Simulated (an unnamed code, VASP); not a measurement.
**Ca2MgN2 in VASP and in the unnamed code**

```
CELL_PARAMETERS angstrom
3.10553 -1.79874 0.00000
3.10553 1.79874 0.00000
-0.01191 0.00000 8.23097
ATOMIC_POSITIONS crystal
Ca 0.66628 0.66628 0.27556
Ca 0.33372 0.33372 0.72444
Mg 0.00000 0.00000 0.00000
N 0.66779 0.66779 0.84165
N 0.33221 0.33221 0.15835
```

Alike in both runs: task single point; functional PBE; k mesh 6 × 6 × 2; occupations gaussian, width 0.1 eV; no spin polarisation.

|  | VASP | unnamed code |
| --- | --- | --- |
| version | VASP 6.6.1 | unnamed code |
| potentials or method | VASP PAW PBE potentials, release 64 (Ca_sv, Mg, N) | scalar-relativistic, plane waves, PAW |
| plane-wave cutoff (eV) | 600 | 420 |
| valence electrons in the cell | 32 | 40 |

VASP gave:

| Quantity | Value |
| --- | --- |
| gap on the k mesh at the Fermi level (eV) | none |
| pressure (GPa) | -0.2 |
| traceless stress, the component that is largest in VASP (GPa) | 0.23 |
| rms of the force components (eV/Å) | 0.019 |

Q: Estimate the unnamed code's values.

A: gap on the k mesh at the Fermi level (eV): none; pressure (GPa): -0.3; traceless stress, the component that is largest in VASP (GPa): 0.34; rms of the force components (eV/Å): 0.028.

Atom by atom the forces differ by 0.027 eV/Å (rms over components). A gap of «none» marks a metal or a gap that the smearing closes. With one functional, cell and mesh, what is left measures potentials, basis and numerics. VASP's potentials hold 32 valence electrons a cell and the unnamed code's 40, so a difference there can come from the potentials and not from the codes.

The k mesh is coarse, so the values compare programs but aren't converged.

Run times:

- unnamed code: 1.8 s of wall time on 1 thread (processor not recorded), started by `dft run input.yaml --threads 1 --pin off --max-ram 1331MiB --backend cpu --events-out ev --progress --plain --runs-dir out`.

Each time is that of a single run on a host shared with other jobs, which can slow it. A run may also have computed things that aren't shown. The unnamed code was a development build.
